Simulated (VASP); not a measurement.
Runs of VASP 6.6.1 on Mg2C. The structure is that of space group Fm-3m (No. 225), or close to it. The cells are those of the table. The cell was built from a structure type or drawn by symmetry, and may not be a known phase.

```csv
task,cell,k mesh,smearing,gap on the mesh (eV),pressure (GPa),relaxed volume (Å³/atom)
single point,"a = 4.084 Å, angles 60.0°, 3 atoms",6 × 6 × 6,gaussian 0.1 eV,(a),-11.2,-
relaxation of cell and atoms,"relaxed from a = 4.084 Å, angles 60.0°, 3 atoms",6 × 6 × 6,gaussian 0.1 eV,0.73,0.0,13.53
single point,"a = 3.861 Å, angles 60.0°, 3 atoms",8 × 8 × 8,gaussian 0.02 eV,0.73,-0.3,-
relaxation of cell and atoms,"relaxed from a = 3.862 Å, angles 60.0°, 3 atoms",8 × 8 × 8,gaussian 0.02 eV,0.73,0.0,13.53
single point,"a = 3.862 Å, angles 60.0°, 3 atoms",6 × 6 × 6,gaussian 0.1 eV,0.73,-0.3,-
```

Alike in all rows: level PBE; potentials or basis VASP PAW PBE potentials, release 64 (Mg, C); no spin polarisation; cutoff (eV) 600.

Q: Estimate the missing entries.

A: (a) 0.37.

Caveats: the cell stands under tension (at least some runs); the volume moved by over 15 % at a fixed basis, so the end points are rough (at least some runs).

A k mesh can miss the band edges.

Wall time of the runs with 3 atoms in the input: PBE single point (3 runs), 14 to 27 s each; PBE cell relaxation (2 runs), 31 to 43 s each. They ran on one MPI rank of Intel Xeon 8259CL. Launch command: `mpirun -np 1 vasp_std > vasp.out`. The times give a sense of scale, and aren't a controlled comparison. The hosts were shared with other jobs.
